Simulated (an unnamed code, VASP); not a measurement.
Two plane-wave programs on Au

The input INCAR:

```
  PREC = Accurate
  ENCUT = 520
  EDIFF = 1E-6
  ISMEAR = 0
  SIGMA = 0.15
  LREAL = False
  LASPH = True
  NELM = 80
  ALGO = Fast
  ISIF = 2
  LWAVE = False
  LCHARG = False
  GGA = PS
  NBANDS = 42
```

File KPOINTS:

```
Automatic mesh
0
Gamma
  18 18 4
```

POSCAR

```
Au
1.0
    2.0455000000     -2.0455000000      0.0000000000
    2.0455000000      0.0000000000     -2.0455000000
   11.9322197000      6.3068901500      6.3068901500
Au
6
Direct
    0.5902902783      0.5902902783      0.0833166667
   -0.8402930550     -0.8402930550      0.9166500000
    0.1041736117      0.1041736117      0.2499833333
    0.1319402783      0.1319402783      0.5833166667
   -0.3819430550     -0.3819430550      0.4166500000
   -0.3541763883     -0.3541763883      0.7499833333
```

Input for the unnamed code:

```yaml
crystal:
  lattice:
    - [2.0455, -2.0455, 0.0]
    - [2.0455, 0.0, -2.0455]
    - [11.9322197, 6.30689015, 6.30689015]
  atoms:
    - { symbol: Au, position: [0.5902902783, 0.5902902783, 0.0833166667] }
    - { symbol: Au, position: [-0.840293055, -0.840293055, 0.91665] }
    - { symbol: Au, position: [0.1041736117, 0.1041736117, 0.2499833333] }
    - { symbol: Au, position: [0.1319402783, 0.1319402783, 0.5833166667] }
    - { symbol: Au, position: [-0.381943055, -0.381943055, 0.41665] }
    - { symbol: Au, position: [-0.3541763883, -0.3541763883, 0.7499833333] }
basis:
  ecutwfc: 420
kpoints:
  mp_grid: { grid: [18, 18, 4] }
hamiltonian:
  xc: pbesol
scf:
  occupations: { method: gaussian, width: 0.15 }
output:
  forces: true
  stress: true
  eigenvalues: true
```

Alike in both runs: task single point; functional PBEsol; k mesh 18 × 18 × 4; occupations gaussian, width 0.15 eV; no spin polarisation.

|  | VASP | unnamed code |
| --- | --- | --- |
| version | VASP 6.6.1 | unnamed code |
| potentials or method | VASP PAW PBE potentials, release 64 (Au) | scalar-relativistic, plane waves, PAW |
| plane-wave cutoff (eV) | 520 | 420 |
| valence electrons in the cell | 66 | 114 |

```csv
,VASP,unnamed code,unnamed code less VASP
gap on the k mesh at the Fermi level (eV),none,none,-
pressure (GPa),-1.0,-0.8,+0.25
"traceless stress, the component that is largest in VASP (GPa)",0.21,0.22,+0.003
rms of the force components (eV/Å),0.067,0.067,+0.0001
```

VASP's potentials were made for PBE, not for PBEsol. Atom by atom the forces differ by 0.000 eV/Å (rms over components). A gap of «none» marks a metal or a gap that the smearing closes. VASP's potentials hold 66 valence electrons a cell and the unnamed code's 114, so a difference there can come from the potentials and not from the codes.

Neither program's run includes spin-orbit coupling.

Run times:

- unnamed code: 20 s of wall time on 2 threads of an AMD EPYC 9R45 (Zen 5), started by `dft run input.yaml --threads 2 --pin off --max-ram 5120MiB --backend cpu --events-out ev --progress --plain --runs-dir out`.

Each time is that of a single run on a shared host, so it is rough. A run may also have computed things that aren't shown. The unnamed code was a development build. These times show the scale of the cost.
